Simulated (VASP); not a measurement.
# TaSi3 (Pm-3m) in VASP: further runs

Runs on TaSi3. Level: PBEsol. Tasks: single point, relaxation of cell and atoms.

All numbers are computed with VASP 6.6.1; they aren't measurements. Logs are shortened: lines on timing, memory, paths and dates and some standing lists are left out, and cuts for length are marked.

## Step 1: The cell of the first run

It takes space group Pm-3m (No. 221, cubic). The conventional cell has a = 3.856 Å, b = 3.856 Å, c = 3.856 Å, α = 90.00°, β = 90.00°, γ = 90.00°. Within 3.6 Å of Ta (site symmetry m-3m) lie 12 Si at 2.73 Å. Si (site symmetry 4/mmm) has 4 Ta at 2.73 Å and 8 Si at 2.73 Å within 3.6 Å.

## Step 2: Single point, PBEsol

Contents of INCAR:

```
SYSTEM = TaSi3
  ALGO = Normal
  EDIFF = 1E-6
  ENCUT = 520
  GGA = PS
  ISIF = 2
  ISMEAR = 0
  LASPH = .TRUE.
  LCHARG = .FALSE.
  LREAL = .FALSE.
  LWAVE = .FALSE.
  NBANDS = 20
  NELM = 80
  PREC = Accurate
  SIGMA = 0.1
```

Contents of KPOINTS:

```
k-points
0
G
  12 12 12
  0 0 0
```

Contents of POSCAR:

```
TaSi3
1.0
    3.8555900527      0.0000000000      0.0000000000
    0.0000000000      3.8555900527      0.0000000000
    0.0000000000      0.0000000000      3.8555900527
Ta Si
1 3
Direct
    0.5000000000      0.5000000000      0.5000000000
    0.5000000000      0.0000000000      0.0000000000
    0.0000000000      0.5000000000      0.0000000000
    0.0000000000      0.0000000000      0.5000000000
```

Potentials or basis: VASP PAW PBE potentials, release 64 (Ta_pv, Si).

On the command line:

```bash
cat potpaw_PBE.64/Ta_pv/POTCAR potpaw_PBE.64/Si/POTCAR > POTCAR
mpirun -np 1 vasp_std > vasp.out
```

OUTCAR:

```text
SYSTEM = TaSi3
   EDIFF = 1E-6
   ENCUT = 520
   GGA = PS
   ISIF = 2
   ISMEAR = 0
   LASPH = .TRUE.
   LREAL = .FALSE.
   NELM = 80
   PREC = Accurate

 ion  position               nearest neighbor table
   1  0.500  0.500  0.500-   2 2.73   3 2.73   4 2.73   2 2.73   3 2.73   2 2.73   4 2.73   2 2.73
                             3 2.73   4 2.73   3 2.73   4 2.73
   2  0.500  0.000  0.000-   1 2.73   3 2.73   4 2.73   1 2.73   4 2.73   1 2.73   3 2.73   1 2.73
                             3 2.73   4 2.73   4 2.73   3 2.73
   3  0.000  0.500  0.000-   1 2.73   2 2.73   4 2.73   1 2.73   4 2.73   2 2.73   4 2.73   4 2.73
                             1 2.73   2 2.73   1 2.73   2 2.73
   4  0.000  0.000  0.500-   1 2.73   2 2.73   3 2.73   2 2.73   3 2.73   1 2.73   3 2.73   3 2.73
                             1 2.73   2 2.73   2 2.73   1 2.73

  LATTYP: Found a simple cubic cell.
 ALAT       =     3.8555900527

  Lattice vectors:

 A1 = (   3.8555900527,   0.0000000000,   0.0000000000)
 A2 = (   0.0000000000,   3.8555900527,   0.0000000000)
 A3 = (   0.0000000000,   0.0000000000,   3.8555900527)

Analysis of symmetry for initial positions (statically):
=====================================================================
 Subroutine PRICEL returns:
 Original cell was already a primitive cell.

 Routine SETGRP: Setting up the symmetry group for a
 simple cubic supercell.

 Subroutine GETGRP returns: Found 48 space group operations
 (whereof 48 operations were pure point group operations)
 out of a pool of 48 trial point group operations.

The static configuration has the point symmetry O_h .

Analysis of symmetry for dynamics (positions and initial velocities):
=====================================================================
 Subroutine PRICEL returns:
 Original cell was already a primitive cell.

 Routine SETGRP: Setting up the symmetry group for a
 simple cubic supercell.

 Subroutine GETGRP returns: Found 48 space group operations
 (whereof 48 operations were pure point group operations)
 out of a pool of 48 trial point group operations.

The dynamic configuration has the point symmetry O_h .

 Subroutine INISYM returns: Found 48 space group operations
 (whereof 48 operations are pure point group operations),
 and found     1 'primitive' translations

----------------------------------------------------------------------------------------

                                     Primitive cell

  volume of cell :      57.3156

  direct lattice vectors                    reciprocal lattice vectors
     3.855590053  0.000000000  0.000000000     0.259363674  0.000000000  0.000000000
     0.000000000  3.855590053  0.000000000     0.000000000  0.259363674  0.000000000
     0.000000000  0.000000000  3.855590053     0.000000000  0.000000000  0.259363674

  length of vectors
     3.855590053  3.855590053  3.855590053     0.259363674  0.259363674  0.259363674

  position of ions in fractional coordinates (direct lattice)
     0.500000000  0.500000000  0.500000000
     0.500000000  0.000000000  0.000000000
     0.000000000  0.500000000  0.000000000
     0.000000000  0.000000000  0.500000000

  ion indices of the primitive-cell ions
   primitive index   ion index
                 1           1
                 2           2
                 3           3
                 4           4

----------------------------------------------------------------------------------------

 KPOINTS: k-points

Automatic generation of k-mesh.
 Grid dimensions read from file:
 generate k-points for:   12   12   12

 Generating k-lattice:

  Cartesian coordinates                     Fractional coordinates (reciprocal lattice)
     0.021613639  0.000000000  0.000000000     0.083333333  0.000000000  0.000000000
     0.000000000  0.021613639  0.000000000     0.000000000  0.083333333  0.000000000
     0.000000000  0.000000000  0.021613639     0.000000000  0.000000000  0.083333333

  Length of vectors
     0.021613639  0.021613639  0.021613639

  Shift w.r.t. Gamma in fractional coordinates (k-lattice)
     0.000000000  0.000000000  0.000000000

 Subroutine IBZKPT returns following result:
 ===========================================

 Found     84 irreducible k-points:

 Following reciprocal coordinates:
            Coordinates               Weight
  0.000000  0.000000  0.000000      1.000000
  0.083333  0.000000  0.000000      6.000000
  0.166667  0.000000  0.000000      6.000000
  0.250000  0.000000  0.000000      6.000000
  0.333333  0.000000  0.000000      6.000000
  0.416667  0.000000  0.000000      6.000000
[... 16 lines left out ...]
  0.333333  0.333333  0.000000     12.000000
  0.416667  0.333333  0.000000     24.000000
 [... further k-points ...]
   k-points           NKPTS =     84   k-points in BZ     NKDIM =     84   number of bands    NBANDS=     20
   number of dos      NEDOS =    301   number of ions     NIONS =      4
   total plane-waves  NPLWV =  27000
   dimension x,y,z NGX =    30 NGY =   30 NGZ =   30
   dimension x,y,z NGXF=    60 NGYF=   60 NGZF=   60
   ions per type =               1   3
   NGX,Y,Z   is equivalent  to a cutoff of  12.94, 12.94, 12.94 a.u.
   NGXF,Y,Z  is equivalent  to a cutoff of  25.87, 25.87, 25.87 a.u.
 SYSTEM =  TaSi3
   PREC   = accura    normal or accurate (medium, high low for compatibility)
   ISTART =      0    job   : 0-new  1-cont  2-samecut
   ICHARG =      2    charge: 1-file 2-atom 10-const
   ISPIN  =      1    spin polarized calculation?
   LNONCOLLINEAR =      F non collinear calculations
   LSORBIT =      F    spin-orbit coupling
   LASPH  =      T    aspherical Exc in radial PAW
   ENCUT  =  520.0 eV  38.22 Ry    6.18 a.u.   7.17  7.17  7.17*2*pi/ulx,y,z
   NELM   =     80;   NELMIN=  2; NELMDL= -5     # of ELM steps
   EDIFF  = 0.1E-05   stopping-criterion for ELM
   LREAL  =      F    real-space projection
   EDIFFG = 0.1E-04   stopping-criterion for IOM
   NSW    =      0    number of steps for IOM
   IBRION =     -1    ionic relax: 0-MD 1-quasi-New 2-CG
   NFREE  =      0    steps in history (QN), initial steepest desc. (CG)
   ISIF   =      2    stress and relaxation
   ISYM   =      2    0-nonsym 1-usesym 2-fastsym
   POTIM  = 0.5000    time-step for ionic-motion
   TEBEG  =    0.0;   TEEND  =   0.0 temperature during run
   PSTRESS=    0.0 pullay stress
   NELECT =      23.0000    total number of electrons
   NUPDOWN=      -1.0000    fix difference up-down
   EMIN   =  10.00;   EMAX   =-10.00  energy-range for DOS
   EFERMI =   0.00;   METHOD = LEGACY
   ISMEAR =     0;   SIGMA  =   0.10  broadening in eV -4-tet -1-fermi 0-gaus
   EFERMI_NEDOS =   21; number of points for ismear=-14 and -15
   IALGO  =     38    algorithm
   IMIX   =      4    mixing-type and parameters
     AMIX     =   0.40;   BMIX     =  1.00
     AMIX_MAG =   1.60;   BMIX_MAG =  1.00
  volume/ion in A,a.u.               =      14.33        96.70
  Fermi-wavevector in a.u.,A,eV,Ry     =   1.207517  2.281876 19.838619  1.458097
  Thomas-Fermi vector in A             =   2.343152
   LORBIT       =      0    0 simple, 1 ext, 2 COOP (PROOUT), +10 PAW based schemes
   GGA     = PS    functional components
   LHFCALC =     F    Hartree Fock is set to
   AEXX    =    0.0000 exact exchange contribution
   IVDW    =     0    specifies the selected vdW correction
   LEPSILON=     F    determine dielectric tensor
   LRPA    =     F    only Hartree local field effects (RPA)
 non-spin polarized calculation
 Gauss-broadening in eV      SIGMA  =   0.10
  energy-cutoff  :      520.00
  volume of cell :       57.32
 maximum number of plane-waves:      1568
 NGX is ok and might be reduce to    30
   NGX = 15   NGY = 15   NGZ = 15

 number of electron      23.0000002 magnetization

 Free energy of the ion-electron system (eV)
  ---------------------------------------------------
  ext. energy  EPLUGINS =         0.00000000
  ---------------------------------------------------
  free energy    TOTEN  =       -29.19621024 eV

  energy without entropy =      -29.18212344  energy(sigma->0) =      -29.18916684

 E-fermi :  10.0699     XC(G=0): -11.9789

 val. band max:       10.0466474937   @ k =   0.3333   0.3333   0.2500
 cond. band min:      10.0748557953   @ k =   0.4167   0.3333   0.2500
 fundamental gap:      0.0282083016
 Fermi energy:        10.0699332120

 k-point     1 :       0.0000    0.0000    0.0000
  band No.  band energies     occupation
      1     -24.8481      2.00000
      2     -24.8481      2.00000
      3     -24.8481      2.00000
      4      -4.0902      2.00000
      5       3.7246      2.00000
      6       3.7246      2.00000
[... 12 lines left out ...]
     19      16.6881      0.00000
     20      16.6881      0.00000

 k-point     2 :       0.0833    0.0000    0.0000
  band No.  band energies     occupation
      1     -24.8517      2.00000
      2     -24.8478      2.00000
      3     -24.8478      2.00000
      4      -4.0134      2.00000
      5       3.3114      2.00000
      6       3.7877      2.00000
[... 12 lines left out ...]
     19      16.0782      0.00000
     20      16.0788      0.00000

 k-point     3 :       0.1667    0.0000    0.0000
  band No.  band energies     occupation
      1     -24.8616      2.00000
      2     -24.8470      2.00000
      3     -24.8470      2.00000
      4      -3.7849      2.00000
      5       2.4275      2.00000
      6       3.9755      2.00000
[... 12 lines left out ...]
     19      15.2394      0.00000
     20      15.2394      0.00000

 k-point     4 :       0.2500    0.0000    0.0000
  band No.  band energies     occupation
      1     -24.8749      2.00000
      2     -24.8459      2.00000
      3     -24.8459      2.00000
      4      -3.4107      2.00000
      5       1.4139      2.00000
      6       4.2832      2.00000
[... 429 lines left out ...]
 k-point    23 :       0.3333    0.3333    0.0000
  band No.  band energies     occupation
      1     -24.8839      2.00000
      2     -24.8828      2.00000
      3     -24.8415      2.00000
      4      -1.8533      2.00000
      5       1.2443      2.00000
      6       1.3722      2.00000
[... 12 lines left out ...]
     19      15.9327      0.00000
     20      17.5481      0.00000

 k-point    24 :       0.4167    0.3333    0.0000
  band No.  band energies     occupation
      1     -24.8927      2.00000
      2     -24.8822      2.00000
      3     -24.8407      2.00000
      4      -1.3441      2.00000
      5       0.4967      2.00000
      6       1.7154      2.00000
[... 12 lines left out ...]
     19      16.3737      0.00000
     20      17.8083      0.00000

 [... further k-points ...]

------------------------ aborting loop because EDIFF is reached ----------------------------------------

  FORCE on cell =-STRESS in cart. coord.  units (eV):
  Direction    XX          YY          ZZ          XY          YZ          ZX
  --------------------------------------------------------------------------------------
  -------------------------------------------------------------------------------------
  Total        0.0810710      0.0810710      0.0810710      0.0000000      0.0000000     -0.0000000
  in kB        2.2662289      2.2662289      2.2662289      0.0000000      0.0000000     -0.0000000
  external PRESSURE =       2.2662289 kB  Pullay stress =       0.0000000 kB

 VOLUME and BASIS-vectors are now :
 -----------------------------------------------------------------------------
  energy-cutoff  :      520.00
  volume of cell :       57.32
      direct lattice vectors                 reciprocal lattice vectors
     3.855590053  0.000000000  0.000000000     0.259363674  0.000000000  0.000000000
     0.000000000  3.855590053  0.000000000     0.000000000  0.259363674  0.000000000
     0.000000000  0.000000000  3.855590053     0.000000000  0.000000000  0.259363674

 POSITION                                       TOTAL-FORCE (eV/Angst)
 -----------------------------------------------------------------------------------
      1.92780      1.92780      1.92780         0.000000      0.000000      0.000000
      1.92780      0.00000      0.00000         0.000000      0.000000      0.000000
      0.00000      1.92780      0.00000         0.000000      0.000000      0.000000
      0.00000      0.00000      1.92780         0.000000      0.000000      0.000000
 -----------------------------------------------------------------------------------
    total drift:                                0.000000      0.000000     -0.000000

  FREE ENERGIE OF THE ION-ELECTRON SYSTEM (eV)
  ---------------------------------------------------
  free  energy   TOTEN  =       -29.1962102351 eV

  energy  without entropy=      -29.1821234417  energy(sigma->0) =      -29.18916684
```

Run time: 38 s. Hardware: 1 thread of Intel Xeon Platinum 8488C (Sapphire Rapids), shared host; peak memory 0.23 GiB.

What came out:

```
Free energy            : -29.1962 eV
Pressure               : 0.2 GPa
Band gap on the k mesh : zero (an odd number of electrons rules out a gap without spin polarisation)
```

Caveat: the PAW data sets were made with another functional, which shifts forces and pressure a little; spin-orbit coupling is left out, which moves the levels of the heavy elements; an odd number of electrons without spin polarisation forces a metal; a magnetic or distorted state may lie lower.

## Step 3: Relaxation of cell and atoms, PBEsol

Contents of INCAR:

```
ALGO = Normal
EDIFF = 1E-7
EDIFFG = -0.01
ENCUT = 600
GGA = PS
IBRION = 2
ISIF = 3
ISMEAR = 0
LASPH = True
LCHARG = False
LREAL = False
LWAVE = False
NELM = 60
NSW = 80
PREC = Accurate
SIGMA = 0.1
```

Contents of KPOINTS:

```
k-points
0
Gamma
  12 12 12
```

Contents of POSCAR:

```
TaSi3
1.0
    3.8543714638      0.0000000000      0.0000000000
    0.0000000000      3.8543714638      0.0000000000
    0.0000000000      0.0000000000      3.8543714638
Ta Si
1 3
Direct
    0.5000000000      0.5000000000      0.5000000000
    0.5000000000      0.0000000000      0.0000000000
    0.0000000000      0.5000000000      0.0000000000
    0.0000000000      0.0000000000      0.5000000000
```

Potentials or basis: VASP PAW PBE potentials, release 64 (Ta_pv, Si).

On the command line:

```bash
cat potpaw_PBE.64/Ta_pv/POTCAR potpaw_PBE.64/Si/POTCAR > POTCAR
mpirun -np 1 vasp_std > vasp.out
```

OUTCAR:

```text
EDIFF = 1E-7
   EDIFFG = -0.01
   ENCUT = 600
   GGA = PS
   IBRION = 2
   ISIF = 3
   ISMEAR = 0
   LASPH = True
   LREAL = False
   NELM = 60
   NSW = 80
   PREC = Accurate

 ion  position               nearest neighbor table
   1  0.500  0.500  0.500-   2 2.73   3 2.73   4 2.73   2 2.73   3 2.73   2 2.73   4 2.73   2 2.73
                             3 2.73   4 2.73   3 2.73   4 2.73
   2  0.500  0.000  0.000-   1 2.73   3 2.73   4 2.73   1 2.73   4 2.73   1 2.73   3 2.73   1 2.73
                             3 2.73   4 2.73   4 2.73   3 2.73
   3  0.000  0.500  0.000-   1 2.73   2 2.73   4 2.73   1 2.73   4 2.73   2 2.73   4 2.73   4 2.73
                             1 2.73   2 2.73   1 2.73   2 2.73
   4  0.000  0.000  0.500-   1 2.73   2 2.73   3 2.73   2 2.73   3 2.73   1 2.73   3 2.73   3 2.73
                             1 2.73   2 2.73   2 2.73   1 2.73

  LATTYP: Found a simple cubic cell.
 ALAT       =     3.8543714638

  Lattice vectors:

 A1 = (   3.8543714638,   0.0000000000,   0.0000000000)
 A2 = (   0.0000000000,   3.8543714638,   0.0000000000)
 A3 = (   0.0000000000,   0.0000000000,   3.8543714638)

Analysis of symmetry for initial positions (statically):
=====================================================================
 Subroutine PRICEL returns:
 Original cell was already a primitive cell.

 Routine SETGRP: Setting up the symmetry group for a
 simple cubic supercell.

 Subroutine GETGRP returns: Found 48 space group operations
 (whereof 48 operations were pure point group operations)
 out of a pool of 48 trial point group operations.
[... 250 lines left out ...]
  ---------------------------------------------------
  free energy    TOTEN  =       -29.19649268 eV

  energy without entropy =      -29.18240720  energy(sigma->0) =      -29.18944994

 E-fermi :  10.0490     XC(G=0): -11.9717

 val. band max:       10.0255205134   @ k =   0.3333   0.3333   0.2500
 cond. band min:      10.0533521175   @ k =   0.4167   0.3333   0.2500
 fundamental gap:      0.0278316041
 Fermi energy:        10.0489984194

 k-point     1 :       0.0000    0.0000    0.0000
  band No.  band energies     occupation
      1     -24.8717      2.00000
      2     -24.8717      2.00000
      3     -24.8717      2.00000
      4      -4.0964      2.00000
      5       3.7104      2.00000
      6       3.7104      2.00000
      7       5.5224      2.00000
      8       5.5224      2.00000
      9       5.5224      2.00000
     10       9.1122      2.00000
     11       9.1122      2.00000
     12       9.1122      2.00000
     13       9.4016      2.00000
     14      12.4751      0.00000
[... 401 lines left out ...]
      2     -24.9054      2.00000
      3     -24.8643      2.00000
      4      -1.3538      2.00000
      5       0.4849      2.00000
      6       1.7021      2.00000
      7       3.8475      2.00000
      8       5.9030      2.00000
      9       6.7256      2.00000
     10       8.1267      2.00000
     11       9.4225      2.00000
     12       9.8738      1.98679
     13      10.1300      0.25216
     14      11.0617      0.00000
     15      12.5621      0.00000

 [... further k-points ...]

------------------------ aborting loop because EDIFF is reached ----------------------------------------

  FORCE on cell =-STRESS in cart. coord.  units (eV):
  Direction    XX          YY          ZZ          XY          YZ          ZX
  --------------------------------------------------------------------------------------
  -------------------------------------------------------------------------------------
  Total        0.0015973      0.0015973      0.0015973     -0.0000000      0.0000000     -0.0000000
  in kB        0.0445786      0.0445786      0.0445786     -0.0000000      0.0000000     -0.0000000
  external PRESSURE =       0.0445786 kB  Pullay stress =       0.0000000 kB
[... 19 lines left out ...]
  FREE ENERGIE OF THE ION-ELECTRON SYSTEM (eV)
  ---------------------------------------------------
  free  energy   TOTEN  =       -29.1964926825 eV

  energy  without entropy=      -29.1824071960  energy(sigma->0) =      -29.18944994

 reached required accuracy - stopping structural energy minimisation
```

Run time: 62 s. Hardware: 1 thread of Intel Xeon Platinum 8488C (Sapphire Rapids), shared host; peak memory 0.24 GiB.

Results:

| Item | Value |
| --- | --- |
| Free energy | -29.1965 eV |
| Relaxed volume | 14.35 Å³/atom |
| Relaxed cell | a = 3.858 Å, b = 3.858 Å, c = 3.858 Å, α = 90.00°, β = 90.00°, γ = 90.00° |
| Space group after relaxing (to 0.1 Å) | Pm-3m (No. 221) |
| Energy gained by relaxing | 0.0 meV/atom |
| Ionic steps | 3 |
| Pressure after relaxing | 0.0 GPa |
| Band gap on the k mesh | zero (an odd number of electrons rules out a gap without spin polarisation) |

The path:
```csv
step,energy change (eV),largest force (eV/Å),pressure (GPa),volume (Å³)
1,0.0000,0.0000,0.40,57.26
2,0.0000,0.0000,-0.38,57.56
3,-0.0002,0.0000,0.00,57.41
```

Final structure:
```yaml
crystal:
  lattice:
    - [3.85767, 0.00000, 0.00000]
    - [0.00000, 3.85767, 0.00000]
    - [0.00000, 0.00000, 3.85767]
  atoms:
    - { symbol: Ta, position: [0.50000, 0.50000, 0.50000] }
    - { symbol: Si, position: [0.50000, 0.00000, 0.00000] }
    - { symbol: Si, position: [0.00000, 0.50000, 0.00000] }
    - { symbol: Si, position: [0.00000, 0.00000, 0.50000] }
```

Caveat: the PAW data sets were made with another functional, which shifts forces and pressure a little; spin-orbit coupling is left out, which moves the levels of the heavy elements; an odd number of electrons without spin polarisation forces a metal; a magnetic or distorted state may lie lower.

The gap in the log of VASP goes by the Fermi energy; the results here count the filled bands.